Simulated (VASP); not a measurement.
The system is SnSe.

```
Sn Se
1.0
    11.66446    0.00000    0.00000
     0.00000    4.12625    0.00000
     0.00000    0.00000    4.70091
Sn Se
4 4
Direct
  0.61879 0.75000 0.37655
  0.88121 0.25000 0.87655
  0.38121 0.25000 0.62345
  0.11879 0.75000 0.12345
  0.14855 0.25000 0.50918
  0.64855 0.25000 0.99082
  0.35145 0.75000 0.00918
  0.85145 0.75000 0.49082
```

```yaml
Program: VASP 6.6.1
Task: relaxation of cell and atoms
Functional: PBEsol
Potentials_or_basis: VASP PAW PBE potentials, release 64 (Sn_d, Se)
Cutoff: 600 eV
k_mesh: 2 × 6 × 4
Occupations: fermi-dirac, width 0.03 eV
Spin: no spin polarisation
```

At the start: pressure -1.5 GPa; volume 28.28 Å³/atom.

Problem. How do energy, volume and symmetry change on relaxing?

Solution. Over 41 steps the energy falls by 22.3 meV/atom and the volume is 25.94 Å³/atom (-8.3 %); space group Pnma (No. 62, to 0.1 Å) before and after.

The path:
```csv
step,energy change (eV),largest force (eV/Å),pressure (GPa),volume (Å³)
1,0.0000,0.1284,-1.51,226.26
3,-0.0473,0.3303,0.32,217.24
5,-0.1439,0.0513,0.57,206.89
7,-0.1521,0.0835,-0.27,209.54
9,-0.1625,0.0644,-0.04,208.85
11,-0.1667,0.0836,0.27,207.01
13,-0.1694,0.0681,0.10,207.68
15,-0.1720,0.0635,-0.32,208.48
17,-0.1741,0.0348,0.00,207.56
19,-0.1741,0.0364,0.03,207.47
21,-0.1744,0.0334,0.04,207.51
23,-0.1757,0.0263,0.06,208.03
25,-0.1759,0.0167,-0.07,208.47
27,-0.1764,0.0198,0.01,208.03
29,-0.1767,0.0150,0.01,207.84
31,-0.1769,0.0169,0.01,207.79
33,-0.1775,0.0242,-0.06,207.56
35,-0.1777,0.0119,0.04,207.29
37,-0.1778,0.0087,0.04,207.27
39,-0.1781,0.0070,0.05,207.30
41,-0.1781,0.0037,0.01,207.50
```

Final structure:
```yaml
crystal:
  lattice:
    - [11.51373, 0.00000, 0.00000]
    - [0.00000, 4.17724, 0.00000]
    - [0.00000, 0.00000, 4.31437]
  atoms:
    - { symbol: Sn, position: [0.62010, 0.75000, 0.41431] }
    - { symbol: Sn, position: [0.87990, 0.25000, 0.91431] }
    - { symbol: Sn, position: [0.37990, 0.25000, 0.58569] }
    - { symbol: Sn, position: [0.12010, 0.75000, 0.08569] }
    - { symbol: Se, position: [0.14267, 0.25000, 0.52176] }
    - { symbol: Se, position: [0.64267, 0.25000, 0.97824] }
    - { symbol: Se, position: [0.35733, 0.75000, 0.02176] }
    - { symbol: Se, position: [0.85733, 0.75000, 0.47824] }
```

Caveat: the PAW data sets were made with another functional, which shifts forces and pressure a little.

Timing: the PBEsol cell relaxation behind this (8 atoms in its input) took 2.2 h of wall time on one MPI rank of virtual AMD Turin. Command: `mpirun -np 1 vasp_std > vasp.out`. The host was shared with other jobs, which can slow a run.
